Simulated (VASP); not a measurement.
# BaS3 (P-42_1m) in VASP: single point with r2SCAN

Aim: the single point of BaS3 with r2SCAN.

All numbers are computed with VASP 6.6.1; they aren't measurements. Logs are shortened: lines on timing, memory, paths and dates and some standing lists are left out, and cuts for length are marked.

## 1. The cell of the first run

It takes space group P-42_1m (No. 113, tetragonal). Conventional cell: a = 6.925 Å, b = 6.925 Å, c = 4.203 Å, α = 90.00°, β = 90.00°, γ = 90.00°. Within 4.3 Å of Ba (site symmetry -4) lie 12 S at 3.23 to 3.57 Å and 2 Ba at 4.20 Å. Within 2.8 Å of S (site symmetry m) lie 1 S at 2.08 Å. S (site symmetry 2mm) has 2 S at 2.08 Å within 2.8 Å.

## 2. Single point, r2SCAN

Contents of POSCAR:

```
BaS3
1.0
    6.9246611705      0.0000000000      0.0000000000
    0.0000000000      6.9246611705      0.0000000000
    0.0000000000      0.0000000000      4.2031363440
Ba S
2 6
Direct
    0.5000000000      0.5000000000      0.0000000000
    0.0000000000      0.0000000000      0.0000000000
    0.6788518206      0.8211481794      0.4743937346
    0.8211481794      0.3211481794      0.5256062654
    0.5000000000      0.0000000000      0.2084032325
    0.0000000000      0.5000000000      0.7915967675
    0.3211481794      0.1788518206      0.4743937346
    0.1788518206      0.6788518206      0.5256062654
```

Contents of INCAR.step1:

```
  ALGO = Normal
  EDIFF = 1E-4
  ENCUT = 520
  GGA = PE
  ISMEAR = 0
  LASPH = T
  LCHARG = F
  LREAL = F
  LWAVE = T
  NBANDS = 38
  NELM = 100
  PREC = Accurate
  SIGMA = 0.02
```

Contents of INCAR.step2:

```
  ALGO = Normal
  EDIFF = 1E-6
  ENCUT = 520
  ISIF = 2
  ISMEAR = 0
  ISTART = 1
  LASPH = T
  LCHARG = F
  LMIXTAU = T
  LREAL = F
  LWAVE = F
  METAGGA = R2SCAN
  NBANDS = 38
  NELM = 100
  PREC = Accurate
  SIGMA = 0.02
```

Contents of KPOINTS:

```
k-points
0
Gamma
  4 4 6
```

Potentials or basis: VASP PAW PBE potentials, release 64 (Ba_sv, S).

Run with:

```
> cat potpaw_PBE.64/Ba_sv/POTCAR potpaw_PBE.64/S/POTCAR > POTCAR
> cp INCAR.step1 INCAR
> mpirun -np 1 vasp_std > vasp.out
> cp INCAR.step2 INCAR
> mpirun -np 1 vasp_std > vasp.out
```

OUTCAR:

```text
EDIFF = 1E-6
   ENCUT = 520
   ISIF = 2
   ISMEAR = 0
   ISTART = 1
   LASPH = T
   LREAL = F
   METAGGA = R2SCAN
   NELM = 100
   PREC = Accurate

 ion  position               nearest neighbor table
   1  0.500  0.500  0.000-   3 3.23   4 3.23   7 3.23   8 3.23   4 3.37   8 3.37   3 3.37   7 3.37
                             5 3.57   6 3.57   5 3.57   6 3.57
   2  0.000  0.000  0.000-   3 3.23   4 3.23   7 3.23   8 3.23   4 3.37   8 3.37   3 3.37   7 3.37
                             5 3.57   6 3.57   6 3.57   5 3.57
   3  0.679  0.821  0.474-   5 2.08   2 3.23   1 3.23   2 3.37   1 3.37
   4  0.821  0.321  0.526-   6 2.08   2 3.23   1 3.23   1 3.37   2 3.37
   5  0.500  0.000  0.208-   3 2.08   7 2.08   1 3.57   2 3.57   1 3.57   2 3.57
   6  0.000  0.500  0.792-   4 2.08   8 2.08   1 3.57   2 3.57   2 3.57   1 3.57
   7  0.321  0.179  0.474-   5 2.08   2 3.23   1 3.23   2 3.37   1 3.37
   8  0.179  0.679  0.526-   6 2.08   2 3.23   1 3.23   1 3.37   2 3.37

  LATTYP: Found a simple tetragonal cell.
 ALAT       =     6.9246611705
 C/A-ratio  =     0.6069807952

  Lattice vectors:

 A1 = (   6.9246611705,   0.0000000000,   0.0000000000)
 A2 = (   0.0000000000,   6.9246611705,   0.0000000000)
 A3 = (   0.0000000000,   0.0000000000,   4.2031363440)

Analysis of symmetry for initial positions (statically):
=====================================================================
 Subroutine PRICEL returns:
 Original cell was already a primitive cell.

 Routine SETGRP: Setting up the symmetry group for a
 simple tetragonal supercell.

 Subroutine GETGRP returns: Found  8 space group operations
 (whereof  4 operations were pure point group operations)
 out of a pool of 16 trial point group operations.

The static configuration has the point symmetry S_4 .
 The point group associated with its full space group is D_2d.

Analysis of symmetry for dynamics (positions and initial velocities):
=====================================================================
 Subroutine PRICEL returns:
 Original cell was already a primitive cell.

 Routine SETGRP: Setting up the symmetry group for a
 simple tetragonal supercell.

 Subroutine GETGRP returns: Found  8 space group operations
 (whereof  4 operations were pure point group operations)
 out of a pool of 16 trial point group operations.

The dynamic configuration has the point symmetry S_4 .
 The point group associated with its full space group is D_2d.
[... 114 lines left out ...]
   IBRION =     -1    ionic relax: 0-MD 1-quasi-New 2-CG
   NFREE  =      0    steps in history (QN), initial steepest desc. (CG)
   ISIF   =      2    stress and relaxation
   ISYM   =      2    0-nonsym 1-usesym 2-fastsym
   POTIM  = 0.5000    time-step for ionic-motion
   TEBEG  =    0.0;   TEEND  =   0.0 temperature during run
   PSTRESS=    0.0 pullay stress
   NELECT =      56.0000    total number of electrons
   NUPDOWN=      -1.0000    fix difference up-down
   EMIN   =  10.00;   EMAX   =-10.00  energy-range for DOS
   EFERMI =   0.00;   METHOD = LEGACY
   ISMEAR =     0;   SIGMA  =   0.02  broadening in eV -4-tet -1-fermi 0-gaus
   EFERMI_NEDOS =   21; number of points for ismear=-14 and -15
   IALGO  =     38    algorithm
   IMIX   =      4    mixing-type and parameters
     AMIX     =   0.40;   BMIX     =  1.00
     AMIX_MAG =   1.60;   BMIX_MAG =  1.00
  volume/ion in A,a.u.               =      25.19       170.01
  Fermi-wavevector in a.u.,A,eV,Ry     =   1.068269  2.018736 15.526953  1.141199
  Thomas-Fermi vector in A             =   2.203912
   LORBIT       =      0    0 simple, 1 ext, 2 COOP (PROOUT), +10 PAW based schemes
   METAGGA = R2SCAN    functional components
   LHFCALC =     F    Hartree Fock is set to
   AEXX    =    0.0000 exact exchange contribution
   IVDW    =     0    specifies the selected vdW correction
   LEPSILON=     F    determine dielectric tensor
   LRPA    =     F    only Hartree local field effects (RPA)
 non-spin polarized calculation
 Gauss-broadening in eV      SIGMA  =   0.02
  energy-cutoff  :      520.00
  volume of cell :      201.54
 maximum number of plane-waves:      5460
 NGX is ok and might be reduce to    54
   NGX = 25   NGY = 25   NGZ = 15

 number of electron      55.9999996 magnetization

 Free energy of the ion-electron system (eV)
  ---------------------------------------------------
  ext. energy  EPLUGINS =         0.00000000
  ---------------------------------------------------
  free energy    TOTEN  =      -111.04803163 eV

  energy without entropy =     -111.04803163  energy(sigma->0) =     -111.04803163

 E-fermi :   3.5130     XC(G=0):  -9.6974

 val. band max:        3.3963265052   @ k =   0.0000   0.0000   0.0000
 cond. band min:       5.1655464277   @ k =   0.0000   0.0000   0.1667
 fundamental gap:      1.7692199225
 Fermi energy:         3.5129673447

 k-point     1 :       0.0000    0.0000    0.0000
  band No.  band energies     occupation
      1     -24.4899      2.00000
      2     -24.4755      2.00000
      3     -12.9744      2.00000
      4     -12.7135      2.00000
      5     -10.6240      2.00000
      6     -10.6240      2.00000
[... 973 lines left out ...]
     37       9.5114      0.00000
     38       9.5114      0.00000

------------------------ aborting loop because EDIFF is reached ----------------------------------------

  FORCE on cell =-STRESS in cart. coord.  units (eV):
  Direction    XX          YY          ZZ          XY          YZ          ZX
  --------------------------------------------------------------------------------------
  -------------------------------------------------------------------------------------
  Total        0.2809719      0.2809719      0.4028327      0.0000000      0.0000000      0.0000000
  in kB        2.2335874      2.2335874      3.2023201      0.0000000      0.0000000      0.0000000
  external PRESSURE =       2.5564983 kB  Pullay stress =       0.0000000 kB

 VOLUME and BASIS-vectors are now :
 -----------------------------------------------------------------------------
  energy-cutoff  :      520.00
  volume of cell :      201.54
      direct lattice vectors                 reciprocal lattice vectors
     6.924661171  0.000000000  0.000000000     0.144411398  0.000000000  0.000000000
     0.000000000  6.924661171  0.000000000     0.000000000  0.144411398  0.000000000
     0.000000000  0.000000000  4.203136344     0.000000000  0.000000000  0.237917573

 POSITION                                       TOTAL-FORCE (eV/Angst)
 -----------------------------------------------------------------------------------
      3.46233      3.46233      0.00000        -0.000000      0.000000     -0.000000
      0.00000      0.00000      0.00000         0.000000      0.000000     -0.000000
      4.70082      5.68617      1.99394        -0.071307      0.071307     -0.033704
      5.68617      2.22384      2.20919         0.071307      0.071307      0.033704
      3.46233      0.00000      0.87595        -0.000000      0.000000      0.100276
      0.00000      3.46233      3.32719         0.000000      0.000000     -0.100276
      2.22384      1.23849      1.99394         0.071307     -0.071307     -0.033704
      1.23849      4.70082      2.20919        -0.071307     -0.071307      0.033704
 -----------------------------------------------------------------------------------
    total drift:                               -0.000000     -0.000000      0.000000

  FREE ENERGIE OF THE ION-ELECTRON SYSTEM (eV)
  ---------------------------------------------------
  free  energy   TOTEN  =      -111.0480316314 eV

  energy  without entropy=     -111.0480316314  energy(sigma->0) =     -111.04803163
```

OSZICAR.step1:

```text
N       E                     dE             d eps       ncg     rms          rms(c)
DAV:   1     0.346752379398E+03    0.34675E+03   -0.24957E+04  1824   0.130E+03
DAV:   2    -0.114744245458E+02   -0.35823E+03   -0.34827E+03  2522   0.233E+02
DAV:   3    -0.372447247579E+02   -0.25770E+02   -0.25606E+02  2418   0.662E+01
DAV:   4    -0.377856215741E+02   -0.54090E+00   -0.53994E+00  2752   0.992E+00
DAV:   5    -0.377938338646E+02   -0.82123E-02   -0.82096E-02  2444   0.114E+00    0.206E+01
DAV:   6    -0.371054844809E+02    0.68835E+00   -0.12298E+00  2240   0.481E+00    0.129E+01
DAV:   7    -0.370678553669E+02    0.37629E-01   -0.99014E-01  2204   0.390E+00    0.233E+00
DAV:   8    -0.370567644609E+02    0.11091E-01   -0.78060E-02  2290   0.134E+00    0.943E-01
DAV:   9    -0.370578818737E+02   -0.11174E-02   -0.21783E-02  2188   0.550E-01    0.343E-01
DAV:  10    -0.370582117178E+02   -0.32984E-03   -0.15638E-03  2562   0.199E-01    0.141E-01
DAV:  11    -0.370584571006E+02   -0.24538E-03   -0.50074E-04  2234   0.109E-01    0.696E-02
DAV:  12    -0.370585235714E+02   -0.66471E-04   -0.12899E-04  1338   0.584E-02
   1 F= -.37058524E+02 E0= -.37058524E+02  d E =-.770349E-15
```

Run time: 6 min. Hardware: 1 thread of Intel Xeon 6975P-C (Granite Rapids), shared host; peak memory 0.41 GiB.

Results:

```
Free energy            : -111.0480 eV
Pressure               : 0.3 GPa
Largest force          : 0.106 eV/Å
Band gap on the k mesh : 1.77 eV
```

Forces in eV/Å, atoms in the order of the input:
```
Ba   0.000  0.000  0.000
Ba   0.000  0.000  0.000
S   -0.071  0.071 -0.034
S    0.071  0.071  0.034
S    0.000  0.000  0.100
S    0.000  0.000 -0.100
S    0.071 -0.071 -0.034
S   -0.071 -0.071  0.034
```

Caveat: the PAW data sets were made with another functional, which shifts forces and pressure a little; spin-orbit coupling is left out, which moves the levels of the heavy elements. A k mesh can miss the band edges.
